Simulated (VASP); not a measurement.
# Ge in VASP: notebook

The runs below take Ge through single point, with PBE+D3(BJ).

Everything below comes from runs of VASP 6.6.1. Logs are shortened: lines on timing, memory, paths and dates and some standing lists are left out, and cuts for length are marked.

### Step 1. The cell of the first run

The cell holds a slab with vacuum, 16 atoms: a = 8.060 Å, b = 8.060 Å, c = 23.815 Å, α = 90.00°, β = 90.00°, γ = 120.00°.

### Step 2. Single point, PBE+D3(BJ)

INCAR reads:

```
ALGO = Normal ; DIPOL = 0.5 0.5 0.425
EDIFF = 1E-6 ; ENCUT = 410
GGA = PE ; GGA_COMPAT = False
IDIPOL = 3 ; ISIF = 2
ISMEAR = 0 ; IVDW = 12
LASPH = True ; LCHARG = False
LDIPOL = True ; LREAL = False
LWAVE = False ; NBANDS = 126
NELM = 120 ; NELMDL = -8
PREC = Accurate ; SIGMA = 0.1
```

KPOINTS reads:

```
k-points
0
Gamma
  3 3 1
```

POSCAR reads:

```
Ge
1.0
    8.0601468051      0.0000000000      0.0000000000
   -4.0300734025      6.9802918914      0.0000000000
    0.0000000000      0.0000000000     23.8152764426
Ge
16
Direct
    0.6666666667      0.3333333333      0.3359188385
    0.6666666667      0.8333333333      0.3359188385
    0.1666666667      0.3333333333      0.3359188385
    0.1666666667      0.8333333333      0.3359188385
    0.5000000000      0.5000000000      0.3704611748
    0.5000000000      0.0000000000      0.3704611748
    0.0000000000      0.5000000000      0.3704611748
    0.0000000000      0.0000000000      0.3704611748
    0.0022796874      0.5012463796      0.4793900397
    0.0000000000      0.0000000000      0.4796243443
    0.4987536204      0.5010333078      0.4793900397
    0.4989666922     -0.0022796874      0.4793900397
    0.8329724105      0.6661954192      0.5114612660
    0.8332230087      0.1670275895      0.5114612660
    0.3333333333      0.6666666667      0.5146881851
    0.3338045808      0.1667769913      0.5114612660
```

Potentials or basis: VASP PAW PBE potentials, release 64 (Ge_d).

The run is started by

```console
$ cat potpaw_PBE.64/Ge_d/POTCAR > POTCAR
$ mpirun -np 1 vasp_std > vasp.out
```

OUTCAR:

```text
EDIFF = 1E-6
   ENCUT = 410
   GGA = PE
   ISIF = 2
   ISMEAR = 0
   IVDW = 12
   LASPH = True
   LREAL = False
   NELM = 120
   NELMDL = -8
   PREC = Accurate
 IVDW          = 12

 ion  position               nearest neighbor table
   1  0.667  0.333  0.336-   6 2.47   7 2.47   5 2.47
   2  0.667  0.833  0.336-   5 2.47   8 2.47   6 2.47
   3  0.167  0.333  0.336-   8 2.47   5 2.47   7 2.47
   4  0.167  0.833  0.336-   7 2.47   6 2.47   8 2.47
   5  0.500  0.500  0.370-   2 2.47   3 2.47   1 2.47  11 2.59
   6  0.500  0.000  0.370-   1 2.47   4 2.47   2 2.47  12 2.59
   7  0.000  0.500  0.370-   4 2.47   1 2.47   3 2.47   9 2.59
   8  0.000  0.000  0.370-   3 2.47   2 2.47   4 2.47  10 2.60
   9  0.002  0.501  0.479-  14 2.45  13 2.46  15 2.46   7 2.59
  10  0.000  0.000  0.480-  13 2.45  14 2.45  16 2.45   8 2.60
  11  0.499  0.501  0.479-  13 2.45  16 2.46  15 2.46   5 2.59
  12  0.499  0.998  0.479-  16 2.45  14 2.46  15 2.46   6 2.59
  13  0.833  0.666  0.511-  10 2.45  11 2.45   9 2.46
  14  0.833  0.167  0.511-  10 2.45   9 2.45  12 2.46
  15  0.333  0.667  0.515-  12 2.46   9 2.46  11 2.46
  16  0.334  0.167  0.511-  10 2.45  12 2.45  11 2.46

  LATTYP: Found a hexagonal cell.
 ALAT       =     8.0601468051
 C/A-ratio  =     2.9546951214

  Lattice vectors:

 A1 = (   8.0601468051,   0.0000000000,   0.0000000000)
 A2 = (  -4.0300734025,   6.9802918914,   0.0000000000)
 A3 = (   0.0000000000,   0.0000000000,  23.8152764426)

Analysis of symmetry for initial positions (statically):
=====================================================================
 Subroutine PRICEL returns:
 Original cell was already a primitive cell.

 Routine SETGRP: Setting up the symmetry group for a
 hexagonal supercell.

 Subroutine GETGRP returns: Found  3 space group operations
 (whereof  3 operations were pure point group operations)
 out of a pool of 24 trial point group operations.

The static configuration has the point symmetry C_3 .

Analysis of symmetry for dynamics (positions and initial velocities):
=====================================================================
 Subroutine PRICEL returns:
 Original cell was already a primitive cell.

 Routine SETGRP: Setting up the symmetry group for a
 hexagonal supercell.

 Subroutine GETGRP returns: Found  3 space group operations
 (whereof  3 operations were pure point group operations)
 out of a pool of 24 trial point group operations.

The dynamic configuration has the point symmetry C_3 .

 Subroutine INISYM returns: Found  3 space group operations
 (whereof  3 operations are pure point group operations),
 and found     1 'primitive' translations

----------------------------------------------------------------------------------------

                                     Primitive cell

  volume of cell :    1339.8993

  direct lattice vectors                    reciprocal lattice vectors
     8.060146805  0.000000000  0.000000000     0.124067219  0.071630242  0.000000000
    -4.030073403  6.980291891  0.000000000     0.000000000  0.143260485  0.000000000
     0.000000000  0.000000000 23.815276443     0.000000000  0.000000000  0.041989855

  length of vectors
     8.060146805  8.060146805 23.815276443     0.143260485  0.143260485  0.041989855

  position of ions in fractional coordinates (direct lattice)
     0.666666667  0.333333333  0.335918838
     0.666666667  0.833333333  0.335918838
     0.166666667  0.333333333  0.335918838
     0.166666667  0.833333333  0.335918838
     0.500000000  0.500000000  0.370461175
     0.500000000  0.000000000  0.370461175
[... 8 lines left out ...]
     0.333333333  0.666666667  0.514688185
     0.333804581  0.166776991  0.511461266

  ion indices of the primitive-cell ions
   primitive index   ion index
                 1           1
                 2           2
                 3           3
                 4           4
                 5           5
                 6           6
[... 8 lines left out ...]
                15          15
                16          16

----------------------------------------------------------------------------------------

 KPOINTS: k-points

Automatic generation of k-mesh.
 Grid dimensions read from file:
 generate k-points for:    3    3    1

 Generating k-lattice:

  Cartesian coordinates                     Fractional coordinates (reciprocal lattice)
     0.041355740  0.023876747  0.000000000     0.333333333 -0.000000000  0.000000000
     0.000000000  0.047753495  0.000000000     0.000000000  0.333333333  0.000000000
     0.000000000  0.000000000  0.041989855     0.000000000  0.000000000  1.000000000

  Length of vectors
     0.047753495  0.047753495  0.041989855

  Shift w.r.t. Gamma in fractional coordinates (k-lattice)
     0.000000000  0.000000000  0.000000000

 Subroutine IBZKPT returns following result:
 ===========================================

 Found      3 irreducible k-points:

 Following reciprocal coordinates:
            Coordinates               Weight
  0.000000  0.000000  0.000000      1.000000
  0.333333  0.000000  0.000000      6.000000
  0.333333  0.333333  0.000000      2.000000
   k-points           NKPTS =      3   k-points in BZ     NKDIM =      3   number of bands    NBANDS=    126
   number of dos      NEDOS =    301   number of ions     NIONS =     16
   total plane-waves  NPLWV = 466560
   dimension x,y,z NGX =    54 NGY =   54 NGZ =  160
   dimension x,y,z NGXF=   108 NGYF=  108 NGZF=  320
   ions per type =              16
   NGX,Y,Z   is equivalent  to a cutoff of  11.14, 11.14, 11.17 a.u.
   NGXF,Y,Z  is equivalent  to a cutoff of  22.28, 22.28, 22.34 a.u.
 SYSTEM =  unknown system
   PREC   = accura    normal or accurate (medium, high low for compatibility)
   ISTART =      0    job   : 0-new  1-cont  2-samecut
   ICHARG =      2    charge: 1-file 2-atom 10-const
   ISPIN  =      1    spin polarized calculation?
   LNONCOLLINEAR =      F non collinear calculations
   LSORBIT =      F    spin-orbit coupling
   LASPH  =      T    aspherical Exc in radial PAW
   ENCUT  =  410.0 eV  30.13 Ry    5.49 a.u.  13.31 13.31 39.32*2*pi/ulx,y,z
   NELM   =    120;   NELMIN=  2; NELMDL= -8     # of ELM steps
   EDIFF  = 0.1E-05   stopping-criterion for ELM
   LREAL  =      F    real-space projection
   EDIFFG = 0.1E-04   stopping-criterion for IOM
   NSW    =      0    number of steps for IOM
   IBRION =     -1    ionic relax: 0-MD 1-quasi-New 2-CG
   NFREE  =      0    steps in history (QN), initial steepest desc. (CG)
   ISIF   =      2    stress and relaxation
   ISYM   =      2    0-nonsym 1-usesym 2-fastsym
   POTIM  = 0.5000    time-step for ionic-motion
   TEBEG  =    0.0;   TEEND  =   0.0 temperature during run
   PSTRESS=    0.0 pullay stress
   NELECT =     224.0000    total number of electrons
   NUPDOWN=      -1.0000    fix difference up-down
   EMIN   =  10.00;   EMAX   =-10.00  energy-range for DOS
   EFERMI =   0.00;   METHOD = LEGACY
   ISMEAR =     0;   SIGMA  =   0.10  broadening in eV -4-tet -1-fermi 0-gaus
   EFERMI_NEDOS =   21; number of points for ismear=-14 and -15
   IALGO  =     38    algorithm
   IMIX   =      4    mixing-type and parameters
     AMIX     =   0.40;   BMIX     =  1.00
     AMIX_MAG =   1.60;   BMIX_MAG =  1.00
  volume/ion in A,a.u.               =      83.74       565.13
  Fermi-wavevector in a.u.,A,eV,Ry     =   0.901848  1.704246 11.066029  0.813330
  Thomas-Fermi vector in A             =   2.024979
   LORBIT       =      0    0 simple, 1 ext, 2 COOP (PROOUT), +10 PAW based schemes
   GGA     = PE    functional components
   LHFCALC =     F    Hartree Fock is set to
   AEXX    =    0.0000 exact exchange contribution
   IVDW    =    12    specifies the selected vdW correction
   LEPSILON=     F    determine dielectric tensor
   LRPA    =     F    only Hartree local field effects (RPA)
 non-spin polarized calculation
 Gauss-broadening in eV      SIGMA  =   0.10
  energy-cutoff  :      410.00
  volume of cell :     1339.90
 maximum number of plane-waves:     25259
 NGX is ok and might be reduce to    54

 dipolmoment           0.000000      0.000000      0.265567 electrons x Angstroem

 number of electron     223.9999968 magnetization

 dipolmoment           0.000000      0.000000     -0.013674 electrons x Angstroem

 Free energy of the ion-electron system (eV)
  ---------------------------------------------------
  ext. energy  EPLUGINS =         0.00000000
  ---------------------------------------------------
  free energy    TOTEN  =       -66.17688796 eV

  energy without entropy =      -66.15810246  energy(sigma->0) =      -66.16749521

 E-fermi :  -2.1135     XC(G=0):  -3.3597

 val. band max:       -2.2065521365   @ k =   0.3333   0.3333   0.0000
 cond. band min:      -2.0500736472   @ k =   0.0000   0.0000   0.0000
 fundamental gap:      0.1564784893
 Fermi energy:        -2.1135390026

 k-point     1 :       0.0000    0.0000    0.0000
  band No.  band energies     occupation
      1     -26.5684      2.00000
      2     -26.5642      2.00000
      3     -26.5642      2.00000
      4     -26.5402      2.00000
      5     -26.5402      2.00000
      6     -26.5389      2.00000
[... 116 lines left out ...]
    123      -0.2604      0.00000
    124      -0.2208      0.00000

 k-point     2 :       0.3333    0.0000    0.0000
  band No.  band energies     occupation
      1     -26.5679      2.00000
      2     -26.5647      2.00000
      3     -26.5624      2.00000
      4     -26.5530      2.00000
      5     -26.5472      2.00000
      6     -26.5441      2.00000
[... 116 lines left out ...]
    123       1.2272      0.00000
    124       1.2570      0.00000

 k-point     3 :       0.3333    0.3333    0.0000
  band No.  band energies     occupation
      1     -26.5681      2.00000
      2     -26.5617      2.00000
      3     -26.5614      2.00000
      4     -26.5601      2.00000
      5     -26.5501      2.00000
      6     -26.5459      2.00000
[... 116 lines left out ...]
    123       1.4462      0.00000
    124       1.6597      0.00000
 [bands above 124 left out]

------------------------ aborting loop because EDIFF is reached ----------------------------------------

 vacuum level on the upper side and lower side of the slab       (xc-potential included)        -0.207        -0.164

 Edisp (eV)   -3.43522

 E8    (eV) :    -1.6102

  FORCE on cell =-STRESS in cart. coord.  units (eV):
  Direction    XX          YY          ZZ          XY          YZ          ZX
  --------------------------------------------------------------------------------------
  -------------------------------------------------------------------------------------
  Total      -2.23132    -2.23132    -1.23040     0.00000     0.00000     0.00000
  in kB      -2.66809    -2.66809    -1.47124     0.00000     0.00000     0.00000
  external pressure =       -2.27 kB  Pullay stress =        0.00 kB

 VOLUME and BASIS-vectors are now :
 -----------------------------------------------------------------------------
  energy-cutoff  :      410.00
  volume of cell :     1339.90
      direct lattice vectors                 reciprocal lattice vectors
     8.060146805  0.000000000  0.000000000     0.124067219  0.071630242  0.000000000
    -4.030073403  6.980291891  0.000000000     0.000000000  0.143260485  0.000000000
     0.000000000  0.000000000 23.815276443     0.000000000  0.000000000  0.041989855

 POSITION                                       TOTAL-FORCE (eV/Angst)
 -----------------------------------------------------------------------------------
      4.03007      2.32676      8.00000         0.000000     -0.000000      0.148814
      2.01504      5.81691      8.00000         0.002607      0.001633      0.110978
      0.00000      2.32676      8.00000         0.000111     -0.003074      0.110978
     -2.01504      5.81691      8.00000        -0.002718      0.001441      0.110978
      2.01504      3.49015      8.82264        -0.004834      0.002824     -0.135013
      4.03007      0.00000      8.82264        -0.000028     -0.005598     -0.135013
[... 8 lines left out ...]
     -0.00000      4.65353     12.25744         0.000000     -0.000000     -0.043237
      2.01839      1.16415     12.18059         0.028086      0.019315      0.014509
 -----------------------------------------------------------------------------------
    total drift:                               -0.000001     -0.000001      0.016487

  FREE ENERGIE OF THE ION-ELECTRON SYSTEM (eV)
  ---------------------------------------------------
  free  energy   TOTEN  =       -69.6121128668 eV

  energy  without entropy=      -69.5933273660  energy(sigma->0) =      -69.60272012

 vacuum level on the upper side and lower side of the slab         2.269         2.314
```

It took 23 min on 1 thread of Oxide Virtual Turin-like, shared host; peak memory 0.91 GiB.

What came out:

* Free energy: -69.6121 eV
* Largest force: 0.149 eV/Å
* Band gap on the k mesh: zero (bands 112 and 113 overlap by 0.16 eV)
* Dispersion energy per atom: -0.215 eV

Forces in eV/Å, atoms in the order of the input:
```
Ge   0.000  0.000  0.149
Ge   0.003  0.002  0.111
Ge   0.000 -0.003  0.111
Ge  -0.003  0.001  0.111
Ge  -0.005  0.003 -0.135
Ge   0.000 -0.006 -0.135
Ge   0.005  0.003 -0.135
Ge   0.000  0.000 -0.129
Ge  -0.014 -0.007  0.022
Ge   0.000  0.000 -0.013
Ge   0.013 -0.009  0.022
Ge   0.001  0.015  0.022
Ge   0.003 -0.034  0.015
Ge  -0.031  0.015  0.015
Ge   0.000  0.000 -0.043
Ge   0.028  0.019  0.015
```

Levels at points of the mesh, in eV from the Fermi level:
| k point | band 109 | band 110 | band 111 | band 112 | band 113 | band 114 | band 115 | band 116 |
| --- | --- | --- | --- | --- | --- | --- | --- | --- |
| (0.00, 0.00, 0.00) | -0.53 | -0.53 | 0.06 | 0.06 | 0.63 | 0.69 | 0.70 | 0.70 |

### Step 3. Single point, PBE+D3(BJ)

This run uses another cell than the first one.

INCAR reads:

```
PREC     = Accurate       # precision mode
ENCUT    = 410            # plane-wave cutoff, eV
EDIFF    = 1E-6           # SCF threshold, eV
ISMEAR   = 0              # smearing method
SIGMA    = 0.1            # smearing width, eV
LREAL    = False          # projectors in reciprocal space
LASPH    = True           # aspherical terms in the spheres
NELM     = 120            # most SCF steps
ALGO     = Normal         # electronic algorithm
ISIF     = 2              # what is computed and relaxed
LWAVE    = False          # write WAVECAR
LCHARG   = False          # write CHGCAR
LDIPOL   = True         
IDIPOL   = 3            
DIPOL    = 0.5 0.5 0.426
GGA      = PE             # functional
IVDW     = 12             # dispersion correction
NBANDS   = 126            # bands
GGA_COMPAT= False        
NELMDL   = -8
```

KPOINTS reads:

```
Automatic mesh
0
Gamma
  3 3 1
```

POSCAR reads:

```
Ge
1.0
    8.0601468051      0.0000000000      0.0000000000
   -4.0300734025      6.9802918914      0.0000000000
    0.0000000000      0.0000000000     23.7037764426
Ge
16
Direct
    0.6666666667      0.3333333333      0.3374989643
    0.6666666667      0.8333333333      0.3374989643
    0.1666666667      0.3333333333      0.3374989643
    0.1666666667      0.8333333333      0.3374989643
    0.5000000000      0.5000000000      0.3722037841
    0.5000000000      0.0000000000      0.3722037841
    0.0000000000      0.5000000000      0.3722037841
    0.0000000000      0.0000000000      0.3722037841
    0.0018738518      0.5008747908      0.4815596057
    0.0000000000      0.0000000000      0.4820393343
    0.4991252092      0.5009990610      0.4815596057
    0.4990009390     -0.0018738518      0.4815596057
    0.8326465151      0.6651551282      0.5138770008
    0.8325086131      0.1673534849      0.5138770008
    0.3333333333      0.6666666667      0.5165792548
    0.3348448718      0.1674913869      0.5138770008
```

Potentials or basis: VASP PAW PBE potentials, release 64 (Ge_d).

The run is started by

```console
$ cat potpaw_PBE.64/Ge_d/POTCAR > POTCAR
$ mpirun -np 1 vasp_std > vasp.out
```

OUTCAR:

```text
PREC = Accurate
   ENCUT = 410
   EDIFF = 1E-6
   ISMEAR = 0
   LREAL = False
   LASPH = True
   NELM = 120
   ISIF = 2
   GGA = PE
   IVDW = 12
   NELMDL = -8
 IVDW          = 12

 ion  position               nearest neighbor table
   1  0.667  0.333  0.337-   6 2.47   7 2.47   5 2.47
   2  0.667  0.833  0.337-   5 2.47   8 2.47   6 2.47
   3  0.167  0.333  0.337-   8 2.47   5 2.47   7 2.47
   4  0.167  0.833  0.337-   7 2.47   6 2.47   8 2.47
   5  0.500  0.500  0.372-   2 2.47   3 2.47   1 2.47  11 2.59
   6  0.500  0.000  0.372-   1 2.47   4 2.47   2 2.47  12 2.59
   7  0.000  0.500  0.372-   4 2.47   1 2.47   3 2.47   9 2.59
   8  0.000  0.000  0.372-   3 2.47   2 2.47   4 2.47  10 2.60
[... 607 lines left out ...]
  external pressure =       -2.22 kB  Pullay stress =        0.00 kB

 VOLUME and BASIS-vectors are now :
 -----------------------------------------------------------------------------
  energy-cutoff  :      410.00
  volume of cell :     1333.63
      direct lattice vectors                 reciprocal lattice vectors
     8.060146805  0.000000000  0.000000000     0.124067219  0.071630242  0.000000000
    -4.030073403  6.980291891  0.000000000     0.000000000  0.143260485  0.000000000
     0.000000000  0.000000000 23.703776443     0.000000000  0.000000000  0.042187371

 POSITION                                       TOTAL-FORCE (eV/Angst)
 -----------------------------------------------------------------------------------
      4.03007      2.32676      8.00000         0.000000     -0.000000      0.145141
      2.01504      5.81691      8.00000         0.002114      0.001158      0.112955
      0.00000      2.32676      8.00000        -0.000054     -0.002410      0.112955
     -2.01504      5.81691      8.00000        -0.002060      0.001252      0.112955
      2.01504      3.49015      8.82264        -0.003563      0.002031     -0.144175
      4.03007      0.00000      8.82264         0.000023     -0.004101     -0.144175
[... 8 lines left out ...]
     -0.00000      4.65353     12.24488         0.000000     -0.000000     -0.025377
      2.02390      1.16914     12.18083        -0.040256     -0.024638      0.015794
 -----------------------------------------------------------------------------------
    total drift:                               -0.000000      0.000001     -0.022219

  FREE ENERGIE OF THE ION-ELECTRON SYSTEM (eV)
  ---------------------------------------------------
  free  energy   TOTEN  =       -69.6128638221 eV

  energy  without entropy=      -69.5936926667  energy(sigma->0) =      -69.60327824

 vacuum level on the upper side and lower side of the slab         2.278         2.324
```

stdout:

```text
POSCAR found type information on POSCAR Ge
 POSCAR found :  1 types and      16 ions
 scaLAPACK will be used
 LDA part: xc-table for (Slater+PW92), standard interpolation
 POSCAR, INCAR and KPOINTS ok, starting setup
 FFT: planning ... GRIDC
 FFT: planning ... GRID_SOFT
 FFT: planning ... GRID
 WAVECAR not read
 entering main loop
```

Wall time 21 min (1 thread of Oxide Virtual Turin-like, shared host); peak memory 0.94 GiB.

What came out:

- Free energy: -69.6129 eV
- Largest force: 0.145 eV/Å
- Band gap on the k mesh: zero (bands 112 and 113 overlap by 0.15 eV)
- Dispersion energy per atom: -0.215 eV

Forces in eV/Å, atoms in the order of the input:
```
Ge   0.000  0.000  0.145
Ge   0.002  0.001  0.113
Ge   0.000 -0.002  0.113
Ge  -0.002  0.001  0.113
Ge  -0.004  0.002 -0.144
Ge   0.000 -0.004 -0.144
Ge   0.004  0.002 -0.144
Ge   0.000  0.000 -0.113
Ge   0.001  0.000  0.011
Ge   0.000  0.000  0.007
Ge  -0.001  0.001  0.011
Ge   0.000 -0.001  0.011
Ge  -0.001  0.047  0.016
Ge   0.041 -0.023  0.016
Ge   0.000  0.000 -0.025
Ge  -0.040 -0.025  0.016
```

The gap in the log of VASP goes by the Fermi energy; the results here count the filled bands.